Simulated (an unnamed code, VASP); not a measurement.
# CuCl: VASP beside the unnamed code

```
Cu Cl
1.0
     1.91792    1.10731    3.07456
    -1.91792    1.10731    3.07456
     0.00000   -2.21462    3.07456
Cu Cl
1 1
Direct
  0.01131 0.01131 0.01131
  0.75569 0.75569 0.75569
```

Alike in both runs: task single point; functional PBEsol; k mesh 3 × 3 × 3; no spin polarisation.

|  | VASP | unnamed code |
| --- | --- | --- |
| version | VASP 6.6.1 | unnamed code |
| potentials or method | VASP PAW PBE potentials, release 64 (Cu, Cl), cutoff 600 eV | scalar-relativistic, plane waves, PAW |
| occupations | methfessel-paxton of order 1, width 0.021 eV | cold, width 0.021 eV |
| valence electrons in the cell | 18 | 26 |

```tsv
	VASP	unnamed code	unnamed code less VASP
gap on the k mesh at the Fermi level (eV)	0.42	0.42	0.000
least direct gap on the mesh (eV)	0.42	0.42	0.000
rms of the force components (eV/Å)	0.005	0.005	+0.0001
```

VASP's potentials were made for PBE, not for PBEsol. Atom by atom the forces differ by 0.000 eV/Å (rms over components). VASP's potentials hold 18 valence electrons a cell and the unnamed code's 26, so a difference there can come from the potentials and not from the codes.

The k mesh is coarse, so the values compare programs but aren't converged.

Run times:

- unnamed code: 3 s of wall time on 1 thread (processor not recorded), started by `dft run input.yaml --threads 1 --pin off --max-ram 1331MiB --backend cpu --events-out ev --progress --plain --runs-dir out`.

Each time is that of a single run on a shared host, so it is rough. A time includes anything else that the run computed. The unnamed code was a development build.
